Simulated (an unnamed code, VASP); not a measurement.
## One calculation of WSe2, two programs

```
CELL_PARAMETERS angstrom
3.27902 0.00000 0.00000
-1.63951 2.83972 0.00000
0.00000 0.00000 12.78790
ATOMIC_POSITIONS crystal
W 0.23473 0.46946 0.25000
W 0.66667 0.33333 0.75000
Se 0.33333 0.66667 0.61829
Se 0.66667 0.33333 0.11829
Se 0.33333 0.66667 0.88171
Se 0.66667 0.33333 0.38171
```

Alike in both runs: task single point; functional PBE; dispersion D3(BJ); k mesh 9 × 9 × 2; occupations gaussian, width 0.05 eV; no spin polarisation.

```csv
,VASP,unnamed code
version,VASP 6.6.1,unnamed code
potentials or method,"VASP PAW PBE potentials, release 64 (W_sv, Se)","scalar-relativistic, plane waves, PAW"
plane-wave cutoff (eV),520,420
valence electrons in the cell,52,92
```

The unnamed code gave:

| Item | Value |
| --- | --- |
| gap on the k mesh at the Fermi level (eV) | 0.26 |
| least direct gap on the mesh (eV) | 0.68 |
| pressure (GPa) | 5.7 |
| traceless stress, the component that is largest in VASP (GPa) | -7.52 |
| rms of the force components (eV/Å) | 1.880 |

Problem. What did VASP give for the same quantities?

Solution. gap on the k mesh at the Fermi level (eV): 0.25; least direct gap on the mesh (eV): 0.68; pressure (GPa): 6.1; traceless stress, the component that is largest in VASP (GPa): -7.66; rms of the force components (eV/Å): 1.890.

Atom by atom the forces differ by 0.024 eV/Å (rms over components). VASP's potentials hold 52 valence electrons a cell and the unnamed code's 92, so a difference there can come from the potentials and not from the codes.

Neither program's run includes spin-orbit coupling.

How long it took:

|  | VASP | unnamed code |
| --- | --- | --- |
| wall time | not given | 35 s |
| run on | 1 core | 2 threads |
| processor | Intel Xeon 6975P-C (Granite Rapids) | Arm Neoverse N1 |
| launch command | `mpirun -np 1 vasp_std > vasp.out` | `dft run input.yaml --threads 2 --pin off --max-ram 4096MiB --backend cpu --events-out ev --progress --plain --runs-dir out` |

Each time is that of a single run on a host shared with other jobs, which can slow it. A time includes anything else that the run computed. The unnamed code was a development build. These times show the scale of the cost.
